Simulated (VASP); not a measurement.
The system is BaB.

```
Ba B
1.0
     3.45441    0.00000    0.00000
     0.00000    2.36607    2.38386
     0.00000   -2.36607    2.38386
Ba B
1 1
Cartesian
  0.0000 0.0000 4.3402
  1.7272 0.0000 2.8114
```

```yaml
Program: VASP 6.6.1
Task: relaxation of cell and atoms
Functional: PBE
Potentials_or_basis: VASP PAW PBE potentials, release 64 (Ba_sv, B)
Cutoff: 500 eV
k_mesh: 6 × 6 × 6
Occupations: gaussian, width 0.1 eV
Spin: no spin polarisation
```

At the start: pressure 26.6 GPa; volume 19.48 Å³/atom.

Q: Where does the relaxation end?

A: Over 18 steps the energy falls by 1123.7 meV/atom and the volume is 25.27 Å³/atom (+29.7 %); space group Amm2 (No. 38, to 0.1 Å) before, Pm-3m (No. 221, to 0.1 Å).

Step by step:
| step | energy change (eV) | largest force (eV/Å) | pressure (GPa) | volume (Å³) |
| --- | --- | --- | --- | --- |
| 1 | 0.0000 | 4.1229 | 26.62 | 38.97 |
| 2 | -1.9544 | 0.3696 | -2.65 | 60.00 |
| 3 | -1.9722 | 0.5533 | -1.37 | 57.35 |
| 4 | -1.9719 | 0.5880 | -1.14 | 56.94 |
| 5 | -2.0386 | 0.4864 | -0.89 | 55.65 |
| 6 | -2.1181 | 0.2825 | 0.01 | 53.06 |
| 7 | -2.1233 | 0.1990 | 0.65 | 51.91 |
| 8 | -2.1240 | 0.2162 | 0.51 | 52.16 |
| 9 | -2.1497 | 0.2251 | -0.12 | 52.59 |
| 10 | -2.1952 | 0.2004 | -1.62 | 53.71 |
| 11 | -2.2110 | 0.1731 | -1.41 | 53.14 |
| 12 | -2.2283 | 0.0623 | -0.74 | 51.92 |
| 13 | -2.2285 | 0.0402 | -0.61 | 51.74 |
| 14 | -2.2369 | 0.0384 | -0.41 | 51.34 |
| 15 | -2.2463 | 0.0348 | 0.13 | 50.50 |
| 16 | -2.2468 | 0.0337 | 0.32 | 50.24 |
| 17 | -2.2468 | 0.0338 | 0.30 | 50.28 |
| 18 | -2.2474 | 0.0270 | 0.09 | 50.55 |

Final structure:
```
Ba B
1.0
     3.69205    0.00000    0.00000
     0.00000    2.61808    2.61468
     0.00000   -2.61808    2.61468
Ba B
1 1
Direct
  0.00000 0.99874 0.99874
  0.50000 0.50126 0.50126
```

Caveat: the volume moved by over 15 % at a fixed basis, so the end points are rough; an odd number of electrons without spin polarisation forces a metal; a magnetic or distorted state may lie lower.

The PBE cell relaxation behind this (2 atoms in its input) took 2.1 min (wall time) on one MPI rank of Intel Xeon 8481C. Launch command: `mpirun -np 1 vasp_std > vasp.out`. The host was shared with other jobs, which can slow a run.
